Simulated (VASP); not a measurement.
# Tl5Ga (P6/mmm) in VASP: a series of runs

Runs on Tl5Ga. Level: PBE. Tasks: single point, relaxation of cell and atoms.

Program: VASP 6.6.1. These are calculated values, not measurements. Logs are shortened: lines on timing, memory, paths and dates and some standing lists are left out, and cuts for length are marked.

## (1) The cell of the first run

It takes space group P6/mmm (No. 191, hexagonal). The conventional cell has a = 5.640 Å, b = 5.640 Å, c = 7.692 Å, α = 90.00°, β = 90.00°, γ = 120.00°. Tl (site symmetry 6mm) has 1 Ga at 2.34 Å and 1 Tl at 3.02 Å within 3.1 Å. Tl (site symmetry mmm) has 2 Ga at 2.82 Å and 8 Tl at 2.82 to 3.66 Å within 3.7 Å. Ga (site symmetry 6/mmm) has 8 Tl at 2.34 to 2.82 Å within 3.1 Å.

The cell was generated, and may not be a known phase.

## (2) Single point, PBE

Contents of INCAR:

```
SYSTEM = Tl5Ga
  PREC = Accurate
  ENCUT = 520
  EDIFF = 1E-6
  ISMEAR = 0
  SIGMA = 0.1
  LREAL = .FALSE.
  LASPH = .TRUE.
  NELM = 80
  ALGO = Fast
  ISIF = 2
  LWAVE = .FALSE.
  LCHARG = .FALSE.
  GGA = PE
  NBANDS = 48
```

Contents of KPOINTS:

```
regular mesh
0
G
  6 6 2
  0 0 0
```

Contents of POSCAR:

```
Tl5Ga
1.0
    5.6403674600      0.0000000000      0.0000000000
   -2.8201837300      4.8847015100      0.0000000000
    0.0000000000      0.0000000000      7.6922202000
Tl Ga
5 1
Direct
    0.0000000000      0.0000000000      0.3039052600
    0.0000000000      0.0000000000      0.6960947400
    0.5000000000      0.0000000000      0.0000000000
    0.0000000000      0.5000000000      0.0000000000
    0.5000000000      0.5000000000      0.0000000000
    0.0000000000      0.0000000000      0.0000000000
```

Potentials or basis: VASP PAW PBE potentials, release 64 (Tl_d, Ga_d).

Started as:

```sh
$ cat potpaw_PBE.64/Tl_d/POTCAR potpaw_PBE.64/Ga_d/POTCAR > POTCAR
$ mpirun -np 1 vasp_std > vasp.out
```

OUTCAR:

```text
SYSTEM = Tl5Ga
   PREC = Accurate
   ENCUT = 520
   EDIFF = 1E-6
   ISMEAR = 0
   LREAL = .FALSE.
   LASPH = .TRUE.
   NELM = 80
   ISIF = 2
   GGA = PE

 ion  position               nearest neighbor table
   1  0.000  0.000  0.304-   6 2.34   2 3.02   3 3.66   3 3.66   4 3.66   4 3.66   5 3.66   5 3.66

   2  0.000  0.000  0.696-   6 2.34   1 3.02   3 3.66   3 3.66   4 3.66   4 3.66   5 3.66   5 3.66

   3  0.500  0.000  0.000-   6 2.82   6 2.82   4 2.82   5 2.82   5 2.82   4 2.82   1 3.66   2 3.66
                             1 3.66   2 3.66
   4  0.000  0.500  0.000-   5 2.82   5 2.82   6 2.82   6 2.82   3 2.82   3 2.82   2 3.66   2 3.66
                             1 3.66   1 3.66
   5  0.500  0.500  0.000-   4 2.82   4 2.82   6 2.82   3 2.82   3 2.82   6 2.82   1 3.66   1 3.66
                             2 3.66   2 3.66
   6  0.000  0.000  0.000-   1 2.34   2 2.34   3 2.82   3 2.82   5 2.82   4 2.82   4 2.82   5 2.82

  LATTYP: Found a hexagonal cell.
 ALAT       =     5.6403674600
 C/A-ratio  =     1.3637799761

  Lattice vectors:

 A1 = (   5.6403674600,   0.0000000000,   0.0000000000)
 A2 = (  -2.8201837300,   4.8847015100,   0.0000000000)
 A3 = (   0.0000000000,   0.0000000000,   7.6922202000)

Analysis of symmetry for initial positions (statically):
=====================================================================
 Subroutine PRICEL returns:
 Original cell was already a primitive cell.

 Routine SETGRP: Setting up the symmetry group for a
 hexagonal supercell.

 Subroutine GETGRP returns: Found 24 space group operations
 (whereof 24 operations were pure point group operations)
 out of a pool of 24 trial point group operations.

The static configuration has the point symmetry D_6h.

Analysis of symmetry for dynamics (positions and initial velocities):
=====================================================================
 Subroutine PRICEL returns:
 Original cell was already a primitive cell.

 Routine SETGRP: Setting up the symmetry group for a
 hexagonal supercell.

 Subroutine GETGRP returns: Found 24 space group operations
 (whereof 24 operations were pure point group operations)
 out of a pool of 24 trial point group operations.

The dynamic configuration has the point symmetry D_6h.

 Subroutine INISYM returns: Found 24 space group operations
 (whereof 24 operations are pure point group operations),
 and found     1 'primitive' translations

----------------------------------------------------------------------------------------

                                     Primitive cell

  volume of cell :     211.9323

  direct lattice vectors                    reciprocal lattice vectors
     5.640367460  0.000000000  0.000000000     0.177293413  0.102360400  0.000000000
    -2.820183730  4.884701510  0.000000000     0.000000000  0.204720800  0.000000000
     0.000000000  0.000000000  7.692220200     0.000000000  0.000000000  0.130001479

  length of vectors
     5.640367460  5.640367463  7.692220200     0.204720800  0.204720800  0.130001479

  position of ions in fractional coordinates (direct lattice)
     0.000000000  0.000000000  0.303905260
     0.000000000  0.000000000  0.696094740
     0.500000000  0.000000000  0.000000000
     0.000000000  0.500000000  0.000000000
     0.500000000  0.500000000  0.000000000
     0.000000000  0.000000000  0.000000000

  ion indices of the primitive-cell ions
   primitive index   ion index
                 1           1
                 2           2
                 3           3
                 4           4
                 5           5
                 6           6

----------------------------------------------------------------------------------------

 KPOINTS: regular mesh

Automatic generation of k-mesh.
 Grid dimensions read from file:
 generate k-points for:    6    6    2

 Generating k-lattice:

  Cartesian coordinates                     Fractional coordinates (reciprocal lattice)
     0.029548902  0.017060067  0.000000000     0.166666667  0.000000000  0.000000000
     0.000000000  0.034120133  0.000000000     0.000000000  0.166666667  0.000000000
     0.000000000  0.000000000  0.065000739     0.000000000  0.000000000  0.500000000

  Length of vectors
     0.034120133  0.034120133  0.065000739

  Shift w.r.t. Gamma in fractional coordinates (k-lattice)
     0.000000000  0.000000000  0.000000000

 Subroutine IBZKPT returns following result:
 ===========================================

 Found     14 irreducible k-points:

 Following reciprocal coordinates:
            Coordinates               Weight
  0.000000  0.000000  0.000000      1.000000
  0.166667  0.000000  0.000000      6.000000
  0.333333  0.000000  0.000000      6.000000
  0.500000  0.000000  0.000000      3.000000
  0.166667  0.166667  0.000000      6.000000
  0.333333  0.166667  0.000000     12.000000
  0.333333  0.333333  0.000000      2.000000
  0.000000  0.000000  0.500000      1.000000
  0.166667  0.000000  0.500000      6.000000
  0.333333  0.000000  0.500000      6.000000
  0.500000  0.000000  0.500000      3.000000
  0.166667  0.166667  0.500000      6.000000
  0.333333  0.166667  0.500000     12.000000
  0.333333  0.333333  0.500000      2.000000
   k-points           NKPTS =     14   k-points in BZ     NKDIM =     14   number of bands    NBANDS=     48
   number of dos      NEDOS =    301   number of ions     NIONS =      6
   total plane-waves  NPLWV = 105840
   dimension x,y,z NGX =    42 NGY =   42 NGZ =   60
   dimension x,y,z NGXF=    84 NGYF=   84 NGZF=  120
   ions per type =               5   1
   NGX,Y,Z   is equivalent  to a cutoff of  12.38, 12.38, 12.97 a.u.
   NGXF,Y,Z  is equivalent  to a cutoff of  24.76, 24.76, 25.93 a.u.
 SYSTEM =  Tl5Ga
   PREC   = accura    normal or accurate (medium, high low for compatibility)
   ISTART =      0    job   : 0-new  1-cont  2-samecut
   ICHARG =      2    charge: 1-file 2-atom 10-const
   ISPIN  =      1    spin polarized calculation?
   LNONCOLLINEAR =      F non collinear calculations
   LSORBIT =      F    spin-orbit coupling
   LASPH  =      T    aspherical Exc in radial PAW
   ENCUT  =  520.0 eV  38.22 Ry    6.18 a.u.  10.49 10.49 14.30*2*pi/ulx,y,z
   NELM   =     80;   NELMIN=  2; NELMDL= -5     # of ELM steps
   EDIFF  = 0.1E-05   stopping-criterion for ELM
   LREAL  =      F    real-space projection
   EDIFFG = 0.1E-04   stopping-criterion for IOM
   NSW    =      0    number of steps for IOM
   IBRION =     -1    ionic relax: 0-MD 1-quasi-New 2-CG
   NFREE  =      0    steps in history (QN), initial steepest desc. (CG)
   ISIF   =      2    stress and relaxation
   ISYM   =      2    0-nonsym 1-usesym 2-fastsym
   POTIM  = 0.5000    time-step for ionic-motion
   TEBEG  =    0.0;   TEEND  =   0.0 temperature during run
   PSTRESS=    0.0 pullay stress
   NELECT =      78.0000    total number of electrons
   NUPDOWN=      -1.0000    fix difference up-down
   EMIN   =  10.00;   EMAX   =-10.00  energy-range for DOS
   EFERMI =   0.00;   METHOD = LEGACY
   ISMEAR =     0;   SIGMA  =   0.10  broadening in eV -4-tet -1-fermi 0-gaus
   EFERMI_NEDOS =   21; number of points for ismear=-14 and -15
   IALGO  =     68    algorithm
   IMIX   =      4    mixing-type and parameters
     AMIX     =   0.40;   BMIX     =  1.00
     AMIX_MAG =   1.60;   BMIX_MAG =  1.00
  volume/ion in A,a.u.               =      35.32       238.36
  Fermi-wavevector in a.u.,A,eV,Ry     =   1.173205  2.217036 18.727202  1.376410
  Thomas-Fermi vector in A             =   2.309622
   LORBIT       =      0    0 simple, 1 ext, 2 COOP (PROOUT), +10 PAW based schemes
   GGA     = PE    functional components
   LHFCALC =     F    Hartree Fock is set to
   AEXX    =    0.0000 exact exchange contribution
   IVDW    =     0    specifies the selected vdW correction
   LEPSILON=     F    determine dielectric tensor
   LRPA    =     F    only Hartree local field effects (RPA)
 non-spin polarized calculation
 RMM-DIIS sequential band-by-band and
 Gauss-broadening in eV      SIGMA  =   0.10
  energy-cutoff  :      520.00
  volume of cell :      211.93
 maximum number of plane-waves:      5734
 NGX is ok and might be reduce to    42

 number of electron      77.9999968 magnetization

 Free energy of the ion-electron system (eV)
  ---------------------------------------------------
  ext. energy  EPLUGINS =         0.00000000
  ---------------------------------------------------
  free energy    TOTEN  =        -8.87057049 eV

  energy without entropy =       -8.86011631  energy(sigma->0) =       -8.86534340

 E-fermi :   4.0896     XC(G=0):  -8.3125

 val. band max:        4.0270196394   @ k =   0.3333   0.0000   0.0000
 cond. band min:       4.0923423912   @ k =   0.0000   0.0000   0.0000
 fundamental gap:      0.0653227519
 Fermi energy:         4.0896473654

 k-point     1 :       0.0000    0.0000    0.0000
  band No.  band energies     occupation
      1     -11.6471      2.00000
      2     -11.3060      2.00000
      3     -11.3060      2.00000
      4     -11.2899      2.00000
      5     -11.2899      2.00000
      6      -9.4563      2.00000
[... 40 lines left out ...]
     47       7.4426      0.00000
     48       7.9187      0.00000

 k-point     2 :       0.1667    0.0000    0.0000
  band No.  band energies     occupation
      1     -11.6443      2.00000
      2     -11.3048      2.00000
      3     -11.3029      2.00000
      4     -11.2809      2.00000
      5     -11.2746      2.00000
      6      -9.3334      2.00000
[... 40 lines left out ...]
     47       8.3265      0.00000
     48       8.4566      0.00000

 k-point     3 :       0.3333    0.0000    0.0000
  band No.  band energies     occupation
      1     -11.6391      2.00000
      2     -11.3024      2.00000
      3     -11.2968      2.00000
      4     -11.2629      2.00000
      5     -11.2436      2.00000
      6      -9.0890      2.00000
[... 550 lines left out ...]
     47       8.4552      0.00000
     48       8.7652      0.00000

 k-point    14 :       0.3333    0.3333    0.5000
  band No.  band energies     occupation
      1     -11.6036      2.00000
      2     -11.2983      2.00000
      3     -11.2983      2.00000
      4     -11.2348      2.00000
      5     -11.2348      2.00000
      6      -8.5876      2.00000
[... 40 lines left out ...]
     47       9.9230      0.00000
     48       9.9918      0.00000

------------------------ aborting loop because EDIFF is reached ----------------------------------------

  FORCE on cell =-STRESS in cart. coord.  units (eV):
  Direction    XX          YY          ZZ          XY          YZ          ZX
  --------------------------------------------------------------------------------------
  -------------------------------------------------------------------------------------
  Total       18.9305373     18.9305374     19.5101807     -0.0000000     -0.0000000      0.0000000
  in kB      143.1121108    143.1121110    147.4941303     -0.0000000     -0.0000000      0.0000000
  external PRESSURE =     144.5727840 kB  Pullay stress =       0.0000000 kB

 VOLUME and BASIS-vectors are now :
 -----------------------------------------------------------------------------
  energy-cutoff  :      520.00
  volume of cell :      211.93
      direct lattice vectors                 reciprocal lattice vectors
     5.640367460  0.000000000  0.000000000     0.177293413  0.102360400  0.000000000
    -2.820183730  4.884701510  0.000000000     0.000000000  0.204720800  0.000000000
     0.000000000  0.000000000  7.692220200     0.000000000  0.000000000  0.130001479

 POSITION                                       TOTAL-FORCE (eV/Angst)
 -----------------------------------------------------------------------------------
      0.00000      0.00000      2.33771         0.000000      0.000000      3.730211
      0.00000      0.00000      5.35451        -0.000000      0.000000     -3.730211
      2.82018      0.00000      0.00000        -0.000000     -0.000000     -0.000000
     -1.41009      2.44235      0.00000        -0.000000     -0.000000     -0.000000
      1.41009      2.44235      0.00000        -0.000000     -0.000000     -0.000000
      0.00000      0.00000      0.00000        -0.000000     -0.000000     -0.000000
 -----------------------------------------------------------------------------------
    total drift:                                0.000000      0.000000     -0.000000

  FREE ENERGIE OF THE ION-ELECTRON SYSTEM (eV)
  ---------------------------------------------------
  free  energy   TOTEN  =        -8.8705704907 eV

  energy  without entropy=       -8.8601163146  energy(sigma->0) =       -8.86534340
```

Run time: 3 min. Hardware: 1 thread of Intel Xeon Platinum 8488C (Sapphire Rapids), shared host; peak memory 0.38 GiB.

Results:

- Free energy: -8.8706 eV
- Pressure: 14.5 GPa
- Largest force: 3.730 eV/Å
- Band gap on the k mesh: zero (bands 39 and 40 overlap by 2.08 eV)

Forces in eV/Å, atoms in the order of the input:
```
Tl   0.000  0.000  3.730
Tl   0.000  0.000 -3.730
Tl   0.000  0.000  0.000
Tl   0.000  0.000  0.000
Tl   0.000  0.000  0.000
Ga   0.000  0.000  0.000
```

Levels at points of the mesh, in eV from the Fermi level:
| k point | band 37 | band 38 | band 39 | band 40 | band 41 | band 42 |
| --- | --- | --- | --- | --- | --- | --- |
| (0.00, 0.00, 0.00) | -2.93 | -2.93 | -2.78 | 0.00 | 2.48 | 2.48 |
| (0.50, 0.00, 0.00) | -1.25 | 0.45 | 1.00 | 1.26 | 1.31 | 1.68 |
| (0.00, 0.00, 0.50) | -2.93 | -2.78 | -2.08 | -1.07 | 0.46 | 1.31 |
| (0.50, 0.00, 0.50) | -1.73 | -1.36 | 0.41 | 1.37 | 1.68 | 1.75 |

Caveat: the k points lie up to 0.41 Å⁻¹ apart, too coarse for converged energies and pressures of a metal; spin-orbit coupling is left out, which moves the levels of the heavy elements; forces of over 1 eV/Å act on the atoms, so gaps and moduli don't describe the material at rest.

## (3) Single point, PBE

This run uses another cell than the first one, of 51.32 Å³/atom.

Contents of INCAR:

```
PREC = Accurate
ENCUT = 520
EDIFF = 1E-6
ISMEAR = 0
SIGMA = 0.1
LREAL = F
LASPH = T
NELM = 60
ALGO = Fast
ISIF = 2
LWAVE = F
LCHARG = T
GGA = PE
LELF = T
LVHAR = T
NBANDS = 48
```

Contents of KPOINTS:

```
regular mesh
0
Gamma
  6 6 2
```

Contents of POSCAR:

```
Tl5Ga
1.0
    6.4021243034      0.0000000000      0.0000000000
   -3.2010621517      5.5444022850      0.0000000000
    0.0000000000      0.0000000000      8.6744174471
Tl Ga
5 1
Direct
    0.0000000000      0.0000000000      0.3165803680
    0.0000000000      0.0000000000      0.6834196320
    0.5000000000      0.0000000000      0.0000000000
    0.0000000000      0.5000000000      0.0000000000
    0.5000000000      0.5000000000      0.0000000000
    0.0000000000      0.0000000000      0.0000000000
```

Potentials or basis: VASP PAW PBE potentials, release 64 (Tl_d, Ga_d).

Started as:

```sh
$ cat potpaw_PBE.64/Tl_d/POTCAR potpaw_PBE.64/Ga_d/POTCAR > POTCAR
$ mpirun -np 1 vasp_std > vasp.out
```

It took 4.1 min on 1 thread of Intel Xeon Platinum 8488C (Sapphire Rapids), shared host; peak memory 0.49 GiB.

Results (log left out):

```yaml
Free_energy: -12.1331 eV
Pressure: 0.1 GPa
Largest_force: 0.004 eV/Å
Band_gap_on_the_k_mesh: zero (bands 39 and 40 overlap by 2.11 eV)
```

Forces on the atoms (eV/Å):
```
Tl   0.000  0.000 -0.004
Tl   0.000  0.000  0.004
Tl   0.000  0.000  0.000
Tl   0.000  0.000  0.000
Tl   0.000  0.000  0.000
Ga   0.000  0.000  0.000
```

Levels at points of the mesh, in eV from the Fermi level:
| k point | band 37 | band 38 | band 39 | band 40 | band 41 | band 42 |
| --- | --- | --- | --- | --- | --- | --- |
| (0.00, 0.00, 0.00) | -2.07 | -2.07 | -1.73 | -0.10 | 1.67 | 1.67 |
| (0.50, 0.00, 0.00) | -0.43 | 0.20 | 0.35 | 0.66 | 1.20 | 1.29 |
| (0.00, 0.00, 0.50) | -2.02 | -2.02 | -1.73 | -1.67 | 0.53 | 0.95 |
| (0.50, 0.00, 0.50) | -1.25 | -0.85 | 0.44 | 0.48 | 0.81 | 1.56 |

Caveat: the k points lie up to 0.36 Å⁻¹ apart, too coarse for converged energies and pressures of a metal; spin-orbit coupling is left out, which moves the levels of the heavy elements.

## (4) Relaxation of cell and atoms, PBE

Contents of INCAR:

```
SYSTEM = Tl5Ga
ALGO = Fast
EDIFF = 1E-7
EDIFFG = -0.04
ENCUT = 600
GGA = PE
IBRION = 2
ISIF = 3
ISMEAR = 0
LASPH = .True.
LCHARG = .False.
LREAL = .False.
LWAVE = .False.
NELM = 100
NSW = 90
PREC = Accurate
SIGMA = 0.1
```

Contents of KPOINTS:

```
k-points
0
Gamma
  6 6 2
  0 0 0
```

Contents of POSCAR:

```
Tl5Ga
1.0
    5.6403674600      0.0000000000      0.0000000000
   -2.8201837300      4.8847015100      0.0000000000
    0.0000000000      0.0000000000      7.6922202000
Tl Ga
5 1
Direct
    0.0000000000      0.0000000000      0.3039052600
    0.0000000000      0.0000000000      0.6960947400
    0.5000000000      0.0000000000      0.0000000000
    0.0000000000      0.5000000000      0.0000000000
    0.5000000000      0.5000000000      0.0000000000
    0.0000000000      0.0000000000      0.0000000000
```

Started as:

```sh
$ cat potpaw_PBE.64/Tl_d/POTCAR potpaw_PBE.64/Ga_d/POTCAR > POTCAR
$ mpirun -np 1 vasp_std > vasp.out
```

It took 22 min on 1 thread of Intel Xeon Platinum 8488C (Sapphire Rapids), shared host; peak memory 0.48 GiB.

It converged, with:

```
Free energy                           : -12.1110 eV
Relaxed volume                        : 51.75 Å³/atom
Relaxed cell                          : a = 6.419 Å, b = 6.419 Å, c = 8.701 Å, α = 90.00°, β = 90.00°, γ = 120.00°
Space group after relaxing (to 0.1 Å) : P6/mmm (No. 191)
Energy gained by relaxing             : 540.0 meV/atom
Ionic steps                           : 9
Pressure after relaxing               : 0.0 GPa
Largest force after relaxing          : 0.014 eV/Å
Band gap on the k mesh                : zero (bands 39 and 40 overlap by 2.08 eV)
```

Forces in eV/Å, atoms in the order of the input:
```
Tl   0.000  0.000 -0.014
Tl   0.000  0.000  0.014
Tl   0.000  0.000  0.000
Tl   0.000  0.000  0.000
Tl   0.000  0.000  0.000
Ga   0.000  0.000  0.000
```

The path:
| step | energy change (eV) | largest force (eV/Å) | pressure (GPa) | volume (Å³) |
| --- | --- | --- | --- | --- |
| 1 | 0.0000 | 3.7298 | 14.49 | 211.93 |
| 2 | -3.1279 | 0.7381 | -0.63 | 325.81 |
| 3 | -3.1926 | 0.4201 | 0.54 | 297.55 |
| 4 | -3.1983 | 0.5230 | 0.18 | 304.76 |
| 5 | -3.1985 | 0.4943 | 0.27 | 302.68 |
| 6 | -3.2266 | 0.2952 | 0.13 | 306.08 |
| 7 | -3.2368 | 0.0782 | 0.01 | 309.69 |
| 8 | -3.2389 | 0.0484 | 0.00 | 310.05 |
| 9 | -3.2401 | 0.0138 | 0.00 | 310.52 |

Final structure:
```yaml
crystal:
  lattice:
    - [6.41925, 0.00000, 0.00000]
    - [-3.20963, 5.55924, 0.00000]
    - [0.00000, 0.00000, 8.70143]
  atoms:
    - { symbol: Tl, position: [0.00000, 0.00000, 0.31648] }
    - { symbol: Tl, position: [0.00000, 0.00000, 0.68352] }
    - { symbol: Tl, position: [0.50000, 0.00000, 0.00000] }
    - { symbol: Tl, position: [0.00000, 0.50000, 0.00000] }
    - { symbol: Tl, position: [0.50000, 0.50000, 0.00000] }
    - { symbol: Ga, position: [0.00000, 0.00000, 0.00000] }
```

Levels at points of the mesh, in eV from the Fermi level:
```csv
k point,band 37,band 38,band 39,band 40,band 41,band 42
"(0.00, 0.00, 0.00)",-2.06,-2.06,-1.72,-0.10,1.66,1.66
"(0.50, 0.00, 0.00)",-0.42,0.19,0.35,0.64,1.18,1.28
"(0.00, 0.00, 0.50)",-2.00,-2.00,-1.72,-1.66,0.52,0.94
"(0.50, 0.00, 0.50)",-1.25,-0.84,0.43,0.48,0.79,1.56
```

Caveat: the k points lie up to 0.36 Å⁻¹ apart in the final cell, too coarse for converged energies and pressures of a metal; the volume moved by over 15 % at a fixed basis, so the end points are rough; spin-orbit coupling is left out, which moves the levels of the heavy elements.

(Continued in part 2 of 2.)

The gap in the log of VASP goes by the Fermi energy; the results here count the filled bands.